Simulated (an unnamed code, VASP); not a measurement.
## Ge in VASP and in the unnamed code

```
Ge
1.0
     4.00484    0.00000    0.00000
     0.00000    5.66370    0.00000
     0.00000    0.00000    4.02340
Ge
4
Direct
  0.00000 0.00000 0.00000
  0.50000 0.50000 0.50000
  0.00000 0.25000 0.50000
  0.50000 0.75000 0.00000
```

Alike in both runs: task single point; functional PBEsol; k mesh 4 × 4 × 4; occupations gaussian, width 0.1 eV; no spin polarisation.

|  | VASP | unnamed code |
| --- | --- | --- |
| version | VASP 6.6.1 | unnamed code |
| potentials or method | VASP PAW PBE potentials, release 64 (Ge_d) | scalar-relativistic, plane waves, PAW |
| plane-wave cutoff (eV) | 500 | 420 |
| valence electrons in the cell | 56 | 56 |

```tsv
	VASP	unnamed code	unnamed code less VASP
pressure (GPa)	0.4	0.5	+0.17
traceless stress, the component that is largest in VASP (GPa)	-1.03	-1.04	-0.009
rms of the force components (eV/Å)	0.026	0.026	+0.0003
```

VASP's potentials were made for PBE, not for PBEsol. Atom by atom the forces differ by 0.000 eV/Å (rms over components).

The k mesh is coarse, so the values compare programs but aren't converged.

Run times:

- unnamed code: 2.6 s of wall time on 4 threads of an AMD EPYC (Zen 3), started by `dft run input.yaml --threads 4 --pin off --max-ram 10240MiB --backend cpu --events-out ev --progress --plain --runs-dir out`.

Each time is that of a single run on a shared host, so it is rough. A run may also have computed things that aren't shown. The unnamed code was a development build.
